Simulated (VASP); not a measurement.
A run of VASP 6.6.1 is set up as follows.

The input POSCAR:

```
CsH
1.0
    0.0000000000      3.0604800000      3.4430400000
    3.0604800000      0.0000000000      3.4430400000
    3.0604800000      3.0604800000      0.0000000000
Cs H
1 1
Direct
    0.0000000000      0.0000000000      0.0000000000
    0.5000000000      0.5000000000      0.5000000000
```

INCAR.step1

```
SYSTEM = CsH
PREC = Accurate
ENCUT = 520
ISMEAR = 0
SIGMA = 0.05
LREAL = .FALSE.
LASPH = .TRUE.
NELM = 60
NBANDS = 12
GGA = PE
ALGO = Normal
EDIFF = 1E-4
LWAVE = .TRUE.
LCHARG = .FALSE.
```

The input INCAR.step2:

```
SYSTEM = CsH
PREC = Accurate
ENCUT = 520
EDIFF = 1E-7
ISMEAR = 0
SIGMA = 0.05
LREAL = .FALSE.
LASPH = .TRUE.
NELM = 60
ALGO = Normal
ISIF = 2
LWAVE = .FALSE.
LCHARG = .FALSE.
METAGGA = R2SCAN
LMIXTAU = .TRUE.
NBANDS = 12
ISTART = 1
```

KPOINTS

```
regular mesh
0
G
  6 6 6
  0 0 0
```

Potentials or basis: VASP PAW PBE potentials, release 64 (Cs_sv, H).

Command:

```bash
$ cat potpaw_PBE.64/Cs_sv/POTCAR potpaw_PBE.64/H/POTCAR > POTCAR
$ cp INCAR.step1 INCAR
$ mpirun -np 1 vasp_std > vasp.out
$ cp INCAR.step2 INCAR
$ mpirun -np 1 vasp_std > vasp.out
```

**Question.** Estimate the pressure.

**Answer.** 0.4 GPa.

**Question.** What does it give for the band gap on the k mesh?

**Answer.** 2.59 eV.

Stress tensor (GPa, compression positive):
```
 1.20  0.00  0.00
 0.00  1.20  0.00
 0.00  0.00 -1.16
```

Caveat: the cell differs from its parent crystal (strain -0.040 along x and y, +0.080 along z); the PAW data sets were made with another functional, which shifts forces and pressure a little; spin-orbit coupling is left out, which moves the levels of the heavy elements. A k mesh can miss the band edges.

Cost: the r2SCAN single point behind this (2 atoms in its input) took 86 s of wall time on one MPI rank of Intel Xeon 8481C. The host was shared with other jobs, which can slow a run.
